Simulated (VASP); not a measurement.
# Ti3O4 (P6/mmm) in VASP: further runs, part 2 of 2

VASP 6.6.1. Earlier steps stand in the parts before.

## Step 4: Single point, PBE

INCAR

```
SYSTEM = Ti3O4
PREC     = Accurate       ! precision mode
ENCUT    = 600            ! plane-wave cutoff, eV
EDIFF    = 1E-6           ! SCF threshold, eV
ISMEAR   = 0              ! smearing method
SIGMA    = 0.1            ! smearing width, eV
LREAL    = .False.        ! projectors in reciprocal space
LASPH    = .True.         ! aspherical terms in the spheres
NELM     = 120            ! most SCF steps
ALGO     = Normal         ! electronic algorithm
ISIF     = 2              ! what is computed and relaxed
LWAVE    = .False.        ! write WAVECAR
LCHARG   = .False.        ! write CHGCAR
GGA      = PE             ! functional
NBANDS   = 39             ! bands
GGA_COMPAT= .False.
```

KPOINTS

```
Automatic mesh
0
Gamma
  12 12 10
  0 0 0
```

POSCAR

```
Ti3O4
1.0
    5.5114141738      0.0000000000      0.0000000000
   -2.7557070869      4.7730246852      0.0000000000
    0.0000000000      0.0000000000      3.6663879778
Ti O
3 4
Direct
    0.5000000000      0.0000000000      0.0000000000
    0.0000000000      0.5000000000      0.0000000000
    0.5000000000      0.5000000000      0.0000000000
    0.5000000000      0.0000000000      0.5000000000
    0.0000000000      0.5000000000      0.5000000000
    0.5000000000      0.5000000000      0.5000000000
    0.0000000000      0.0000000000      0.0000000000
```

Potentials or basis: VASP PAW PBE potentials, release 64 (Ti_sv, O).

Launch:

```bash
> cat potpaw_PBE.64/Ti_sv/POTCAR potpaw_PBE.64/O/POTCAR > POTCAR
> mpirun -np 1 vasp_std > vasp.out
```

OUTCAR:

```text
SYSTEM = Ti3O4
   PREC = Accurate
   ENCUT = 600
   EDIFF = 1E-6
   ISMEAR = 0
   LREAL = .False.
   LASPH = .True.
   NELM = 120
   ISIF = 2
   GGA = PE

 ion  position               nearest neighbor table
   1  0.500  0.000  0.000-   4 1.83   4 1.83   2 2.76   3 2.76   3 2.76   2 2.76
   2  0.000  0.500  0.000-   5 1.83   5 1.83   1 2.76   1 2.76   3 2.76   3 2.76
   3  0.500  0.500  0.000-   6 1.83   6 1.83   1 2.76   1 2.76   2 2.76   2 2.76
   4  0.500  0.000  0.500-   1 1.83   1 1.83
   5  0.000  0.500  0.500-   2 1.83   2 1.83
   6  0.500  0.500  0.500-   3 1.83   3 1.83
   7  0.000  0.000  0.000-

  LATTYP: Found a hexagonal cell.
 ALAT       =     5.5114141738
 C/A-ratio  =     0.6652354300

  Lattice vectors:

 A1 = (   5.5114141738,   0.0000000000,   0.0000000000)
 A2 = (  -2.7557070869,   4.7730246852,   0.0000000000)
 A3 = (   0.0000000000,   0.0000000000,   3.6663879778)

Analysis of symmetry for initial positions (statically):
=====================================================================
 Subroutine PRICEL returns:
 Original cell was already a primitive cell.

 Routine SETGRP: Setting up the symmetry group for a
 hexagonal supercell.

 Subroutine GETGRP returns: Found 24 space group operations
 (whereof 24 operations were pure point group operations)
 out of a pool of 24 trial point group operations.

The static configuration has the point symmetry D_6h.

Analysis of symmetry for dynamics (positions and initial velocities):
=====================================================================
 Subroutine PRICEL returns:
 Original cell was already a primitive cell.

 Routine SETGRP: Setting up the symmetry group for a
[... 134 lines left out ...]
   IMIX   =      4    mixing-type and parameters
     AMIX     =   0.40;   BMIX     =  1.00
     AMIX_MAG =   1.60;   BMIX_MAG =  1.00
  volume/ion in A,a.u.               =      13.78        92.98
  Fermi-wavevector in a.u.,A,eV,Ry     =   1.397527  2.640943 26.573289  1.953082
  Thomas-Fermi vector in A             =   2.520774
   LORBIT       =      0    0 simple, 1 ext, 2 COOP (PROOUT), +10 PAW based schemes
   GGA     = PE    functional components
   LHFCALC =     F    Hartree Fock is set to
   AEXX    =    0.0000 exact exchange contribution
   IVDW    =     0    specifies the selected vdW correction
   LEPSILON=     F    determine dielectric tensor
   LRPA    =     F    only Hartree local field effects (RPA)
 non-spin polarized calculation
 Gauss-broadening in eV      SIGMA  =   0.10
  energy-cutoff  :      600.00
  volume of cell :       96.45
 maximum number of plane-waves:      3252
 NGX is ok and might be reduce to    48
   NGX = 21   NGY = 21   NGZ = 15

 number of electron      59.9999982 magnetization

 Free energy of the ion-electron system (eV)
  ---------------------------------------------------
  ext. energy  EPLUGINS =         0.00000000
  ---------------------------------------------------
  free energy    TOTEN  =       -53.36685272 eV

  energy without entropy =      -53.34683038  energy(sigma->0) =      -53.35684155

 E-fermi :   3.9977     XC(G=0): -10.3741

 val. band max:        3.9943635320   @ k =   0.0833   0.0833   0.0000
 cond. band min:       3.9983678104   @ k =   0.0000   0.0000   0.0000
 fundamental gap:      0.0040042785
 Fermi energy:         3.9977269193

 k-point     1 :       0.0000    0.0000    0.0000
  band No.  band energies     occupation
      1     -53.0241      2.00000
      2     -52.9143      2.00000
      3     -52.9143      2.00000
      4     -29.6315      2.00000
      5     -29.4286      2.00000
      6     -29.4286      2.00000
[... 997 lines left out ...]
     38       6.3134      0.00000
     39       6.5677      0.00000

 [... further k-points ...]

------------------------ aborting loop because EDIFF is reached ----------------------------------------

  FORCE on cell =-STRESS in cart. coord.  units (eV):
  Direction    XX          YY          ZZ          XY          YZ          ZX
  --------------------------------------------------------------------------------------
  -------------------------------------------------------------------------------------
  Total       -0.1727892     -0.1727892      0.5352317      0.0000000      0.0000000      0.0000000
  in kB       -2.8703308     -2.8703308      8.8911364      0.0000000      0.0000000      0.0000000
  external PRESSURE =       1.0501583 kB  Pullay stress =       0.0000000 kB

 VOLUME and BASIS-vectors are now :
 -----------------------------------------------------------------------------
  energy-cutoff  :      600.00
  volume of cell :       96.45
      direct lattice vectors                 reciprocal lattice vectors
     5.511414174  0.000000000  0.000000000     0.181441635  0.104755377  0.000000000
    -2.755707087  4.773024685  0.000000000     0.000000000  0.209510754  0.000000000
     0.000000000  0.000000000  3.666387978     0.000000000  0.000000000  0.272748003

 POSITION                                       TOTAL-FORCE (eV/Angst)
 -----------------------------------------------------------------------------------
      2.75571      0.00000      0.00000        -0.000000      0.000000      0.000000
     -1.37785      2.38651      0.00000        -0.000000      0.000000      0.000000
      1.37785      2.38651      0.00000         0.000000      0.000000      0.000000
      2.75571      0.00000      1.83319        -0.000000      0.000000      0.000000
     -1.37785      2.38651      1.83319        -0.000000      0.000000      0.000000
      1.37785      2.38651      1.83319        -0.000000      0.000000      0.000000
      0.00000      0.00000      0.00000        -0.000000      0.000000      0.000000
 -----------------------------------------------------------------------------------
    total drift:                               -0.000000      0.000000      0.000000

  FREE ENERGIE OF THE ION-ELECTRON SYSTEM (eV)
  ---------------------------------------------------
  free  energy   TOTEN  =       -53.3668527200 eV

  energy  without entropy=      -53.3468303804  energy(sigma->0) =      -53.35684155
```

stdout:

```text
POSCAR found type information on POSCAR TiO
 POSCAR found :  2 types and       7 ions
 scaLAPACK will be used
 LDA part: xc-table for (Slater+PW92), standard interpolation
 POSCAR, INCAR and KPOINTS ok, starting setup
 FFT: planning ... GRIDC
 FFT: planning ... GRID_SOFT
 FFT: planning ... GRID
 WAVECAR not read
 entering main loop
```

It took 21 min on 1 thread of Intel Xeon 8259CL, shared host; peak memory 0.53 GiB.

Results:

| Quantity | Value |
| --- | --- |
| Free energy | -53.3669 eV |
| Pressure | 0.1 GPa |
| Band gap on the k mesh | zero (bands 30 and 31 overlap by 1.07 eV) |

Levels at points of the mesh, in eV from the Fermi level:
| k point | band 28 | band 29 | band 30 | band 31 | band 32 | band 33 |
| --- | --- | --- | --- | --- | --- | --- |
| (0.00, 0.00, 0.00) | -0.75 | -0.68 | -0.68 | -0.11 | 0.00 | 0.50 |
| (0.50, 0.00, 0.00) | -0.92 | -0.32 | 0.51 | 0.60 | 0.88 | 1.07 |
| (0.00, 0.00, 0.50) | -1.65 | -0.74 | -0.55 | -0.55 | 0.83 | 2.41 |
| (0.50, 0.00, 0.50) | -1.18 | -0.36 | 0.19 | 0.31 | 0.86 | 1.90 |

Caveat: semilocal functionals often make such compounds metallic where correlation or magnetic order opens a gap, which also shifts bond lengths.

## Step 5: Overview

```csv
task,cell,k mesh,gap on the mesh (eV),pressure (GPa)
single point,"a = 5.510, b = 5.510, c = 3.667 Å, angles 90.0, 90.0, 120.0°, 7 atoms",6 × 6 × 6,none,0.1
relaxation of cell and atoms,"relaxed from a = 5.501, b = 5.501, c = 3.668 Å, angles 90.0, 90.0, 120.0°, 7 atoms",6 × 6 × 6,none,-0.1
single point,"a = 5.511, b = 5.511, c = 3.666 Å, angles 90.0, 90.0, 120.0°, 7 atoms",12 × 12 × 10,none,0.1
```

Alike in all rows: level PBE; potentials or basis VASP PAW PBE potentials, release 64 (Ti_sv, O); no spin polarisation; cutoff (eV) 600; smearing gaussian 0.1 eV.

Caveats: semilocal functionals often make such compounds metallic where correlation or magnetic order opens a gap, which also shifts bond lengths.

Total energies depend on the potentials used, so only differences within one code and one set of settings carry meaning.
